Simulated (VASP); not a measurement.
# CuO (Pm-3m) in VASP: single point with PBE+U

Aim: the single point of CuO with PBE+U.

All numbers are computed with VASP 6.6.1; they aren't measurements. Logs are shortened: lines on timing, memory, paths and dates and some standing lists are left out, and cuts for length are marked.

**1. The cell of the first run**

Symmetry: Pm-3m, No. 221, cubic system. The conventional cell has a = 2.553 Å, b = 2.553 Å, c = 2.553 Å, α = 90.00°, β = 90.00°, γ = 90.00°. Within 2.9 Å of Cu (site symmetry m-3m) lie 8 O at 2.21 Å and 6 Cu at 2.55 Å. Within 2.9 Å of O (site symmetry m-3m) lie 8 Cu at 2.21 Å and 6 O at 2.55 Å.

**2. Single point, PBE+U, collinear spin**

INCAR reads:

```
PREC     = Accurate       # precision mode
ENCUT    = 600            # plane-wave cutoff, eV
EDIFF    = 1E-6           # SCF threshold, eV
ISMEAR   = 0              # smearing method
SIGMA    = 0.05           # smearing width, eV
LREAL    = F              # projectors in reciprocal space
LASPH    = T              # aspherical terms in the spheres
NELM     = 200            # most SCF steps
ALGO     = Normal         # electronic algorithm
ISIF     = 2              # what is computed and relaxed
LWAVE    = F              # write WAVECAR
LCHARG   = F              # write CHGCAR
ISPIN    = 2              # spin polarisation
MAGMOM   = 0.6 -0.6 0 0   # initial moments
LORBIT   = 11             # projections on sites
LMAXMIX  = 4              # l up to which the mixer works
LDAU     = T              # DFT+U
LDAUTYPE = 2            
LDAUL    = 2 -1           # shell
LDAUU    = 2 0            # U, eV
LDAUJ    = 0 0          
LDAUPRINT= 1            
GGA      = PE             # functional
NBANDS   = 29             # bands
GGA_COMPAT= F
```

KPOINTS reads:

```
Automatic mesh
0
Gamma
  6 6 6
```

POSCAR reads:

```
CuO
1.0
    0.0000000000      2.5525506100      2.5525506100
    2.5525506100      0.0000000000      2.5525506100
    2.5525506100      2.5525506100      0.0000000000
Cu O
2 2
Direct
    0.0000000000      0.0000000000      0.0000000000
    0.5000000000      0.5000000000      0.5000000000
    0.2500000000      0.2500000000      0.2500000000
    0.7500000000      0.7500000000      0.7500000000
```

Potentials or basis: VASP PAW PBE potentials, release 64 (Cu, O).

Started as:

```sh
$ cat potpaw_PBE.64/Cu/POTCAR potpaw_PBE.64/O/POTCAR > POTCAR
$ mpirun -np 1 vasp_std > vasp.out
```

OUTCAR:

```text
PREC = Accurate
   ENCUT = 600
   EDIFF = 1E-6
   ISMEAR = 0
   LREAL = F
   LASPH = T
   NELM = 200
   ISIF = 2
   ISPIN = 2
   LORBIT = 11
   GGA = PE

 ion  position               nearest neighbor table
   1  0.000  0.000  0.000-   4 2.21   4 2.21   4 2.21   3 2.21   4 2.21   3 2.21   3 2.21   3 2.21
                             2 2.55   2 2.55   2 2.55   2 2.55   2 2.55   2 2.55
   2  0.500  0.500  0.500-   3 2.21   3 2.21   3 2.21   3 2.21   4 2.21   4 2.21   4 2.21   4 2.21
                             1 2.55   1 2.55   1 2.55   1 2.55   1 2.55   1 2.55
   3  0.250  0.250  0.250-   1 2.21   1 2.21   1 2.21   1 2.21   2 2.21   2 2.21   2 2.21   2 2.21

   4  0.750  0.750  0.750-   2 2.21   2 2.21   2 2.21   1 2.21   2 2.21   1 2.21   1 2.21   1 2.21

  LATTYP: Found a face centered cubic cell.
 ALAT       =     5.1051012200

  Lattice vectors:

 A1 = (   0.0000000000,   2.5525506100,   2.5525506100)
 A2 = (   2.5525506100,   0.0000000000,   2.5525506100)
 A3 = (   2.5525506100,   2.5525506100,   0.0000000000)

Analysis of symmetry for initial positions (statically):
=====================================================================
 Subroutine PRICEL returns following result:

  LATTYP: Found a simple cubic cell.
 ALAT       =     2.5525506100
[... 12 lines left out ...]
 Subroutine GETGRP returns: Found 48 space group operations
 (whereof 48 operations were pure point group operations)
 out of a pool of 48 trial point group operations.

The static configuration has the point symmetry O_h .

Analysis of symmetry for dynamics (positions and initial velocities):
=====================================================================
 Subroutine PRICEL returns following result:

  LATTYP: Found a simple cubic cell.
 ALAT       =     2.5525506100
[... 12 lines left out ...]
 Subroutine GETGRP returns: Found 48 space group operations
 (whereof 48 operations were pure point group operations)
 out of a pool of 48 trial point group operations.

The dynamic configuration has the point symmetry O_h .

Analysis of structural, dynamic, and magnetic symmetry:
=====================================================================
 Subroutine PRICEL returns following result:

  LATTYP: Found a simple cubic cell.
 ALAT       =     2.5525506100
[... 12 lines left out ...]
 Subroutine GETGRP returns: Found 48 space group operations
 (whereof 48 operations were pure point group operations)
 out of a pool of 48 trial point group operations.

The overall configuration has the point symmetry O_h .

 Subroutine INISYM returns: Found 48 space group operations
 (whereof 48 operations are pure point group operations),
 and found     2 'primitive' translations

----------------------------------------------------------------------------------------

                                     Primitive cell

  volume of cell :      16.6312

  direct lattice vectors                    reciprocal lattice vectors
    -2.552550610  0.000000000  0.000000000    -0.391765004  0.000000000  0.000000000
     0.000000000  0.000000000  2.552550610     0.000000000  0.000000000  0.391765004
     0.000000000  2.552550610  0.000000000     0.000000000  0.391765004  0.000000000

  length of vectors
     2.552550610  2.552550610  2.552550610     0.391765004  0.391765004  0.391765004

[... 139 lines left out ...]
  o =  0.9082  v =  0.0000  0.3436 -0.0000  0.9391  0.0000  0.0000  0.0000  0.0000  0.0000  0.0000      0.0000  0.0000  0.0000  0.0000  0.0000  0.0000  0.0000  0.0000  0.0000  0.0000
  o =  0.9082  v =  0.0000 -0.9391 -0.0000  0.3436  0.0000  0.0000  0.0000  0.0000  0.0000  0.0000      0.0000  0.0000  0.0000  0.0000  0.0000  0.0000  0.0000  0.0000  0.0000  0.0000
  o =  0.9082  v =  0.0000  0.0000  0.0000  0.0000  0.0000  1.0000  0.0000  0.0000  0.0000  0.0000      0.0000  0.0000  0.0000  0.0000  0.0000  0.0000  0.0000  0.0000  0.0000  0.0000
  o =  0.9082  v =  0.0000  0.0000  0.0000  0.0000  0.0000  0.0000 -0.9986 -0.0000  0.0525  0.0000      0.0000  0.0000  0.0000  0.0000  0.0000  0.0000  0.0000  0.0000  0.0000  0.0000
  o =  0.9082  v =  0.0000  0.0000  0.0000  0.0000  0.0000  0.0000  0.0525 -0.0000  0.9986 -0.0000      0.0000  0.0000  0.0000  0.0000  0.0000  0.0000  0.0000  0.0000  0.0000  0.0000
  o =  0.9555  v =  0.0000  0.0000 -0.9935 -0.0000  0.1136  0.0000  0.0000  0.0000  0.0000  0.0000      0.0000  0.0000  0.0000  0.0000  0.0000  0.0000  0.0000  0.0000  0.0000  0.0000
  o =  0.9555  v =  0.0000 -0.0000  0.1136  0.0000  0.9935  0.0000  0.0000  0.0000  0.0000  0.0000      0.0000  0.0000  0.0000  0.0000  0.0000  0.0000  0.0000  0.0000  0.0000  0.0000
  o =  0.9555  v =  0.0000  0.0000  0.0000  0.0000  0.0000  0.0000  0.0000 -0.9939 -0.0000  0.1106      0.0000  0.0000  0.0000  0.0000  0.0000  0.0000  0.0000  0.0000  0.0000  0.0000
  o =  0.9555  v =  0.0000  0.0000  0.0000  0.0000  0.0000  0.0000  0.0000  0.1106  0.0000  0.9939      0.0000  0.0000  0.0000  0.0000  0.0000  0.0000  0.0000  0.0000  0.0000  0.0000

atom =   2  type =  1  l = 2

 onsite density matrix

spin component  1

  0.9082  0.0000 -0.0000 -0.0000  0.0000
  0.0000  0.9082 -0.0000 -0.0000 -0.0000
 -0.0000 -0.0000  0.9555  0.0000  0.0000
 -0.0000 -0.0000  0.0000  0.9082  0.0000
  0.0000 -0.0000  0.0000  0.0000  0.9555

spin component  2

  0.9082  0.0000 -0.0000 -0.0000  0.0000
  0.0000  0.9082 -0.0000 -0.0000 -0.0000
 -0.0000 -0.0000  0.9555  0.0000  0.0000
 -0.0000 -0.0000  0.0000  0.9082  0.0000
  0.0000 -0.0000  0.0000  0.0000  0.9555

 occupancies and eigenvectors

  o =  0.9082  v =  0.0000  0.0000  0.0000  0.0000  0.0000  1.0000  0.0000  0.0000  0.0000  0.0000      0.0000  0.0000  0.0000  0.0000  0.0000  0.0000  0.0000  0.0000  0.0000  0.0000
  o =  0.9082  v =  0.0000  0.0000  0.0000  0.0000  0.0000  0.0000  0.0992 -0.0000  0.9951  0.0000      0.0000  0.0000  0.0000  0.0000  0.0000  0.0000  0.0000  0.0000  0.0000  0.0000
  o =  0.9082  v =  0.0000  0.0000  0.0000  0.0000  0.0000  0.0000  0.9951 -0.0000 -0.0992 -0.0000      0.0000  0.0000  0.0000  0.0000  0.0000  0.0000  0.0000  0.0000  0.0000  0.0000
  o =  0.9082  v =  0.0000 -0.9414 -0.0000  0.3372 -0.0000  0.0000  0.0000  0.0000  0.0000  0.0000      0.0000  0.0000  0.0000  0.0000  0.0000  0.0000  0.0000  0.0000  0.0000  0.0000
  o =  0.9082  v =  1.0000  0.0000  0.0000  0.0000  0.0000  0.0000  0.0000  0.0000  0.0000  0.0000      0.0000  0.0000  0.0000  0.0000  0.0000  0.0000  0.0000  0.0000  0.0000  0.0000
  o =  0.9082  v =  0.0000  0.3372  0.0000  0.9414 -0.0000  0.0000  0.0000  0.0000  0.0000  0.0000      0.0000  0.0000  0.0000  0.0000  0.0000  0.0000  0.0000  0.0000  0.0000  0.0000
  o =  0.9555  v =  0.0000  0.0000  0.0000  0.0000  0.0000  0.0000  0.0000  0.9986  0.0000 -0.0521      0.0000  0.0000  0.0000  0.0000  0.0000  0.0000  0.0000  0.0000  0.0000  0.0000
  o =  0.9555  v =  0.0000  0.0000  0.0000  0.0000  0.0000  0.0000  0.0000  0.0521  0.0000  0.9986      0.0000  0.0000  0.0000  0.0000  0.0000  0.0000  0.0000  0.0000  0.0000  0.0000
  o =  0.9555  v =  0.0000 -0.0000  0.0491  0.0000  0.9988  0.0000  0.0000  0.0000  0.0000  0.0000      0.0000  0.0000  0.0000  0.0000  0.0000  0.0000  0.0000  0.0000  0.0000  0.0000
  o =  0.9555  v =  0.0000 -0.0000  0.9988 -0.0000 -0.0491  0.0000  0.0000  0.0000  0.0000  0.0000      0.0000  0.0000  0.0000  0.0000  0.0000  0.0000  0.0000  0.0000  0.0000  0.0000

 number of electron      34.0000018 magnetization      -0.0000000

 Free energy of the ion-electron system (eV)
  ---------------------------------------------------
  ext. energy  EPLUGINS =         0.00000000
  ---------------------------------------------------
  free energy    TOTEN  =       -15.61212206 eV

  energy without entropy =      -15.59957820  energy(sigma->0) =      -15.60585013

 E-fermi :   7.4343     XC(G=0): -13.3284

 val. band max:        7.4288778309   @ k =   0.5000   0.3333   0.1667
 cond. band min:       7.4524271857   @ k =  -0.3333   0.3333   0.1667
 fundamental gap:      0.0235493547
 Fermi energy:         7.4343161313

 spin component 1

 k-point     1 :       0.0000    0.0000    0.0000
  band No.  band energies     occupation
      1     -12.5554      1.00000
      2      -9.1860      1.00000
      3       0.7730      1.00000
      4       0.7730      1.00000
      5       0.7730      1.00000
      6       3.4597      1.00000
[... 501 lines left out ...]
     28      29.6851      0.00000
     29      33.2848      0.00000
 Fermi energy:         7.4343161313

 spin component 2

 k-point     1 :       0.0000    0.0000    0.0000
  band No.  band energies     occupation
      1     -12.5554      1.00000
      2      -9.1860      1.00000
      3       0.7730      1.00000
      4       0.7730      1.00000
      5       0.7730      1.00000
      6       3.4597      1.00000
[... 501 lines left out ...]
     28      29.6851      0.00000
     29      33.2848      0.00000

------------------------ aborting loop because EDIFF is reached ----------------------------------------

  FORCE on cell =-STRESS in cart. coord.  units (eV):
  Direction    XX          YY          ZZ          XY          YZ          ZX
  --------------------------------------------------------------------------------------
  -------------------------------------------------------------------------------------
  Total        3.8659360      3.8659360      3.8659360      0.0000000      0.0000000      0.0000000
  in kB      186.2139267    186.2139267    186.2139267      0.0000000      0.0000000      0.0000000
  external PRESSURE =     186.2139267 kB  Pullay stress =       0.0000000 kB

 VOLUME and BASIS-vectors are now :
 -----------------------------------------------------------------------------
  energy-cutoff  :      600.00
  volume of cell :       33.26
      direct lattice vectors                 reciprocal lattice vectors
     0.000000000  2.552550610  2.552550610    -0.195882502  0.195882502  0.195882502
     2.552550610  0.000000000  2.552550610     0.195882502 -0.195882502  0.195882502
     2.552550610  2.552550610  0.000000000     0.195882502  0.195882502 -0.195882502

 POSITION                                       TOTAL-FORCE (eV/Angst)
 -----------------------------------------------------------------------------------
      0.00000      0.00000      0.00000         0.000000     -0.000000     -0.000000
      2.55255      2.55255      2.55255        -0.000000      0.000000     -0.000000
      1.27628      1.27628      1.27628        -0.000000     -0.000000     -0.000000
      3.82883      3.82883      3.82883         0.000000      0.000000      0.000000
 -----------------------------------------------------------------------------------
    total drift:                                0.000000     -0.000000      0.000000

  FREE ENERGIE OF THE ION-ELECTRON SYSTEM (eV)
  ---------------------------------------------------
  free  energy   TOTEN  =       -15.6121220650 eV

  energy  without entropy=      -15.5995782026  energy(sigma->0) =      -15.60585013

 total charge

# of ion       s       p       d       tot
------------------------------------------
    1        0.303   0.341   9.250   9.894
    2        0.303   0.341   9.250   9.894
    3        1.597   3.309   0.000   4.905
    4        1.597   3.309   0.000   4.905
--------------------------------------------------
tot          3.799   7.299  18.501  29.599

 magnetization (x)

# of ion       s       p       d       tot
------------------------------------------
    1        0.000   0.000  -0.000  -0.000
    2       -0.000  -0.000   0.000   0.000
    3        0.000   0.000   0.000   0.000
    4        0.000   0.000   0.000   0.000
--------------------------------------------------
tot          0.000   0.000   0.000   0.000
```

Run time: 36 s. Hardware: 1 thread of Intel Xeon (Emerald Rapids), shared host; peak memory 0.19 GiB.

Results:

```yaml
Free_energy: -15.6121 eV
Pressure: 18.6 GPa
Band_gap_on_the_k_mesh: zero (filled and empty bands overlap)
Net_moment: 0.00 μB per cell
Valence_electrons_inside_the_program's_atomic_spheres: Cu 9.89; O 4.91
```

Eigenvalues of the final occupation matrices:
```tsv
site	spin	trace	eigenvalues
site 1 d	1	4.64	0.91 0.91 0.91 0.96 0.96
site 1 d	2	4.64	0.91 0.91 0.91 0.96 0.96
site 2 d	1	4.64	0.91 0.91 0.91 0.96 0.96
site 2 d	2	4.64	0.91 0.91 0.91 0.96 0.96
```

Caveat: the cell stands under pressure.

The gap in the log of VASP goes by the Fermi energy; the results here count the filled bands.